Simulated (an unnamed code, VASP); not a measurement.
# SnO in VASP and in the unnamed code

```
Sn O
1.0
     2.50000   -2.86000    0.00000
     2.50000    2.86000    0.00000
     0.00000    0.00000   11.12000
Sn O
4 4
Cartesian
  0.0000 0.0000 0.0000
  0.0000 0.0000 5.5600
  2.5000 -0.3375 2.8245
  2.5000 0.3375 8.3845
  3.4000 -1.4300 4.2256
  1.6000 1.4300 9.7856
  1.6000 -1.4300 4.2256
  3.4000 1.4300 9.7856
```

Alike in both runs: task single point; functional PBE; k mesh 2 × 2 × 1; occupations gaussian, width 0.1 eV; no spin polarisation.

|  | VASP | unnamed code |
| --- | --- | --- |
| version | VASP 6.6.1 | unnamed code |
| potentials or method | VASP PAW PBE potentials, release 64 (Sn_d, O) | scalar-relativistic, plane waves, PAW |
| plane-wave cutoff (eV) | 520 | 420 |
| valence electrons in the cell | 80 | 80 |

```tsv
	VASP	unnamed code	unnamed code less VASP
gap on the k mesh at the Fermi level (eV)	none	none	-
pressure (GPa)	9.4	9.2	-0.17
traceless stress, the component that is largest in VASP (GPa)	17.22	17.31	+0.086
rms of the force components (eV/Å)	3.544	3.515	-0.0296
```

Atom by atom the forces differ by 0.045 eV/Å (rms over components). A gap of «none» marks a metal or a gap that the smearing closes.

The k mesh is coarse, so the values compare programs but aren't converged.

Time and hardware:

|  | VASP | unnamed code |
| --- | --- | --- |
| wall time | not given | 2.4 s |
| run on | 1 core | 2 threads |
| processor | Intel Xeon 6975P-C (Granite Rapids) | Intel Xeon at 2.5 GHz (Skylake/Cascade Lake) |
| launch command | `mpirun -np 1 vasp_std > vasp.out` | `dft run input.yaml --threads 2 --pin off --max-ram 5120MiB --backend cpu --events-out ev --progress --plain --runs-dir out` |

Each time is that of a single run on a shared host, so it is rough. A run may also have computed things that aren't shown. The unnamed code was a development build.
